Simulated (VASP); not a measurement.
# GaGe (F-43m) in VASP: a series of runs, part 2 of 2

VASP 6.6.1.

### Step 3. Vibrations by perturbation theory, PBEsol

The input, INCAR:

```
PREC     = Accurate       # precision mode
ENCUT    = 520            # plane-wave cutoff, eV
EDIFF    = 1E-8           # SCF threshold, eV
ISMEAR   = -1             # smearing method
SIGMA    = 0.05           # smearing width, eV
LREAL    = F              # projectors in reciprocal space
LASPH    = T              # aspherical terms in the spheres
NELM     = 80             # most SCF steps
ALGO     = Normal         # electronic algorithm
ISIF     = 2              # what is computed and relaxed
LWAVE    = F              # write WAVECAR
LCHARG   = F              # write CHGCAR
GGA      = PS             # functional
NBANDS   = 20             # bands
IBRION   = 8              # ionic algorithm
NSW      = 1              # ionic steps
```

The input, KPOINTS:

```
regular mesh
0
Gamma
  8 8 8
```

The input, POSCAR:

```
GaGe
1.0
    0.0000000000      2.8978440000      2.8978440000
    2.8978440000      0.0000000000      2.8978440000
    2.8978440000      2.8978440000      0.0000000000
Ge Ga
1 1
Direct
    0.0000000000      0.0000000000      0.0000000000
    0.2500000000      0.2500000000      0.2500000000
```

Potentials or basis: VASP PAW PBE potentials, release 64 (Ge_d, Ga_d).

The run is started by

```console
$ cat potpaw_PBE.64/Ge_d/POTCAR potpaw_PBE.64/Ga_d/POTCAR > POTCAR
$ mpirun -np 1 vasp_std > vasp.out
```

OUTCAR:

```text
PREC = Accurate
   ENCUT = 520
   EDIFF = 1E-8
   ISMEAR = -1
   LREAL = F
   LASPH = T
   NELM = 80
   ISIF = 2
   GGA = PS
   IBRION = 8
   NSW = 1

 ion  position               nearest neighbor table
   1  0.000  0.000  0.000-   2 2.51   2 2.51   2 2.51   2 2.51
   2  0.250  0.250  0.250-   1 2.51   1 2.51   1 2.51   1 2.51

  LATTYP: Found a face centered cubic cell.
 ALAT       =     5.7956880000

  Lattice vectors:

[... 806 lines left out ...]
               1X          1Y          1Z          2X          2Y          2Z
  1X    -4.669953    0.000000    0.000000    4.669953    0.000000    0.000000
  1Y     0.000000   -4.669953    0.000000    0.000000    4.669953    0.000000
  1Z     0.000000    0.000000   -4.669953    0.000000    0.000000    4.669953
  2X     4.764058    0.000000    0.000000   -4.764058    0.000000    0.000000
  2Y     0.000000    4.764058    0.000000    0.000000   -4.764058    0.000000
  2Z     0.000000    0.000000    4.764058    0.000000    0.000000   -4.764058

 Eigenvectors and eigenvalues of the dynamical matrix
 ----------------------------------------------------

   1 f  =    5.693768 THz    35.775001 2PiTHz  189.923665 cm-1    23.547523 meV
             X         Y         Z           dx          dy          dz
      0.000000  0.000000  0.000000    -0.000000   -0.696329    0.000000
      1.448922  1.448922  1.448922     0.000000    0.717722    0.000000
[... 21 lines left out ...]
   6 f/i=    0.028385 THz     0.178351 2PiTHz    0.946838 cm-1     0.117393 meV
             X         Y         Z           dx          dy          dz
      0.000000  0.000000  0.000000    -0.420446    0.581671    0.002988
      1.448922  1.448922  1.448922    -0.407914    0.564333    0.002899

--------------------------------------------------------------------------------------------------------

 ELASTIC MODULI CONTR FROM IONIC RELAXATION (kBar)
 Direction    XX          YY          ZZ          XY          YZ          ZX
 --------------------------------------------------------------------------------
 XX          -0.0000     -0.0000     -0.0000     -0.0000     -0.0000     -0.0000
 YY          -0.0000     -0.0000     -0.0000     -0.0000     -0.0000     -0.0000
 ZZ          -0.0000     -0.0000     -0.0000      0.0000     -0.0000     -0.0000
 XY          -0.0000     -0.0000      0.0000   -411.6163      0.0000     -0.0000
 YZ          -0.0000     -0.0000     -0.0000      0.0000   -411.6163      0.0000
 ZX          -0.0000     -0.0000     -0.0000     -0.0000      0.0000   -411.6163
 --------------------------------------------------------------------------------
```

OSZICAR:

```text
N       E                     dE             d eps       ncg     rms          rms(c)
DAV:   1     0.162047155097E+03    0.16205E+03   -0.13818E+04  1264   0.297E+03
DAV:   2     0.161335965930E+02   -0.14591E+03   -0.14224E+03  1164   0.546E+02
DAV:   3    -0.723984448626E+01   -0.23373E+02   -0.23203E+02  1304   0.138E+02
DAV:   4    -0.796628708424E+01   -0.72644E+00   -0.72593E+00  1376   0.263E+01
[... 44 lines left out ...]
RMM:   9    -0.164800937339E+00   -0.18844E-06   -0.11551E-07  8865   0.922E-04    0.341E-05
RMM:  10    -0.164801340475E+00   -0.40314E-06   -0.36589E-08  8634   0.460E-04    0.455E-06
RMM:  11    -0.164801364382E+00   -0.23907E-07   -0.14709E-08  8887   0.233E-04    0.586E-06
RMM:  12    -0.164801471100E+00   -0.10672E-06   -0.66440E-09  8527   0.128E-04    0.101E-06
RMM:  13    -0.164801476587E+00   -0.54872E-08   -0.31347E-09  8779   0.758E-05    0.170E-06
 Linear response finished
```

stdout:

```text
POSCAR found type information on POSCAR GeGa
 POSCAR found :  2 types and       2 ions
 scaLAPACK will be used
 -----------------------------------------------------------------------------
|                                                                             |
|                                                                             |
|     You enforced a specific xc type in the INCAR file but a different       |
|     I HOPE YOU KNOW WHAT YOU ARE DOING!                                     |
|                                                                             |
 -----------------------------------------------------------------------------

 LDA part: xc-table for (Slater+PW92), standard interpolation
 POSCAR, INCAR and KPOINTS ok, starting setup
 FFT: planning ... GRIDC
 FFT: planning ... GRID_SOFT
 FFT: planning ... GRID
 WAVECAR not read
 entering main loop
 Linear response reoptimize wavefunctions to high precision
 Linear response DOF=           2
 Linear response progress:
 first order change of Fermi-energy   0.14768E-03
 force on displaced ion       1 direction 1 :  -4.670  -0.000  -0.000
 Linear response progress:
 first order change of Fermi-energy   0.32939E-04
 force on displaced ion       2 direction 1 :  -4.764  -0.000  -0.000
 Linear response finished
```

It took 3.2 min on 1 thread of Intel Xeon 6975P-C (Granite Rapids), shared host; peak memory 0.33 GiB.

What came out:

* Highest phonon frequency at Γ: 190 cm⁻¹

Phonon frequencies in cm⁻¹ (negative: imaginary):
```tsv
q point	frequencies
(0.000, 0.000, 0.000)	-1 -1 -1 190 190 190
```

Caveat: the cell stands under pressure or tension, which shifts response properties; the PAW data sets were made with another functional, which shifts forces and pressure a little.

### Step 4. Elastic constants, PBEsol

The input, INCAR:

```
PREC = Accurate
ENCUT = 600
EDIFF = 1E-8
ISMEAR = -1
SIGMA = 0.05
LREAL = False
LASPH = True
NELM = 100
ALGO = Normal
ISIF = 3
LWAVE = False
LCHARG = True
GGA = PS
IBRION = 6
NFREE = 2
POTIM = 0.015
NSW = 1
```

The input, KPOINTS:

```
Automatic mesh
0
Gamma
  8 8 8
```

POSCAR is that of step 3.

Potentials or basis: VASP PAW PBE potentials, release 64 (Ge_d, Ga_d).

The run is started by

```console
$ cat potpaw_PBE.64/Ge_d/POTCAR potpaw_PBE.64/Ga_d/POTCAR > POTCAR
$ mpirun -np 1 vasp_std > vasp.out
```

OUTCAR:

```text
PREC = Accurate
   ENCUT = 600
   EDIFF = 1E-8
   ISMEAR = -1
   LREAL = False
   LASPH = True
   NELM = 100
   ISIF = 3
   GGA = PS
   IBRION = 6
   NFREE = 2
   POTIM = 0.015
   NSW = 1

 ion  position               nearest neighbor table
   1  0.000  0.000  0.000-   2 2.51   2 2.51   2 2.51   2 2.51
   2  0.250  0.250  0.250-   1 2.51   1 2.51   1 2.51   1 2.51
[... 929 lines left out ...]
             X         Y         Z           dx          dy          dz
      0.000000  0.000000  0.000000     0.000000    0.699888    0.000000
      1.448922  1.448922  1.448922     0.000000   -0.714252    0.000000
[... 21 lines left out ...]
   6 f/i=    0.000083 THz     0.000520 2PiTHz    0.002759 cm-1     0.000342 meV
             X         Y         Z           dx          dy          dz
      0.000000  0.000000  0.000000     0.000000    0.000000    0.714252
      1.448922  1.448922  1.448922     0.000000    0.000000    0.699888

--------------------------------------------------------------------------------------------------------

 ELASTIC MODULI CONTR FROM IONIC RELAXATION (kBar)
 Direction    XX          YY          ZZ          XY          YZ          ZX
 --------------------------------------------------------------------------------
 XX          -0.0000     -0.0000     -0.0000      0.0000      0.0000      0.0000
 YY          -0.0000     -0.0000     -0.0000      0.0000      0.0000      0.0000
 ZZ          -0.0000     -0.0000     -0.0000      0.0000      0.0000      0.0000
 XY           0.0000      0.0000      0.0000   -412.5658      0.0000     -0.0000
 YZ           0.0000      0.0000      0.0000      0.0000   -412.5658      0.0000
 ZX           0.0000      0.0000      0.0000     -0.0000      0.0000   -412.5658
 --------------------------------------------------------------------------------

 TOTAL ELASTIC MODULI (kBar)
 Direction    XX          YY          ZZ          XY          YZ          ZX
 --------------------------------------------------------------------------------
 XX         483.9905    462.5360    462.5360      0.0000      0.0000     -0.0000
 YY         462.5360    483.9905    462.5360      0.0000      0.0000      0.0000
 ZZ         462.5360    462.5360    483.9905      0.0000      0.0000      0.0000
 XY           0.0000      0.0000      0.0000     55.0201      0.0000     -0.0000
 YZ           0.0000      0.0000      0.0000      0.0000     55.0201      0.0000
 ZX          -0.0000      0.0000      0.0000     -0.0000      0.0000     55.0201
 --------------------------------------------------------------------------------
```

OSZICAR:

```text
N       E                     dE             d eps       ncg     rms          rms(c)
DAV:   1     0.144736936195E+03    0.14474E+03   -0.16039E+04   986   0.383E+03
DAV:   2     0.898686588404E+01   -0.13575E+03   -0.13458E+03  1018   0.506E+02
DAV:   3    -0.749515868301E+01   -0.16482E+02   -0.16408E+02  1130   0.142E+02
[... 195 lines left out ...]
DAV:   3    -0.789916477400E+01    0.73091E-05   -0.61343E-04  3892   0.247E-01    0.204E-02
DAV:   4    -0.789916051373E+01    0.42603E-05   -0.46064E-05  4513   0.895E-02    0.365E-03
DAV:   5    -0.789916066474E+01   -0.15101E-06   -0.40241E-06  3597   0.235E-02    0.153E-03
DAV:   6    -0.789916069895E+01   -0.34216E-07   -0.21228E-07  5131   0.696E-03    0.545E-04
DAV:   7    -0.789916069598E+01    0.29677E-08   -0.14779E-08  2492   0.178E-03
  17 F= -.78991607E+01 E0= -.78949289E+01  d E =-.846364E-02
```

Run time: 9.7 min. Hardware: 1 thread of Intel Xeon 6975P-C (Granite Rapids), shared host; peak memory 0.4 GiB.

Results:

```
Elastic constants C11, C12, C44 : 46, 44, 6 GPa
Voigt bulk modulus              : 45 GPa
Highest phonon frequency at Γ   : 191 cm⁻¹
```

Phonon frequencies in cm⁻¹ (negative: imaginary):
```
              q point        frequencies
(0.000, 0.000, 0.000)  0 0 0 191 191 191
```

Elastic tensor in Voigt notation (GPa, in the Cartesian axes of the cell as first typed):
```
46 44 44  0  0  0
44 46 44  0  0  0
44 44 46  0  0  0
 0  0  0  6  0  0
 0  0  0  0  6  0
 0  0  0  0  0  6
```

Clamped-ion elastic tensor (GPa):
```
46 44 44  0  0  0
44 46 44  0  0  0
44 44 46  0  0  0
 0  0  0 47  0  0
 0  0  0  0 47  0
 0  0  0  0  0 47
```

Pressure term: the cell is under a tension of 2.4 GPa (a pressure of −2.4 GPa), the mean of the first three numbers on the first "in kB" line of OUTCAR. By convention, VASP's IBRION = 6 tables give the curvature of the energy in logarithmic strain, while the moduli and stability follow from the slopes of stress against strain. In a stressed cell the two differ by the pressure in the nine constants of the upper-left block (C11, C12, …, C33). So 2.4 GPa was taken from those nine, and the others, such as C44, are unchanged. That makes C11 46 GPa in place of 48, and the Voigt bulk modulus 45 GPa in place of 47. The table in the OUTCAR excerpt is as VASP printed it.

Caveat: the cell is under stress, which shifts elastic constants; the PAW data sets were made with another functional, which shifts forces and pressure a little.
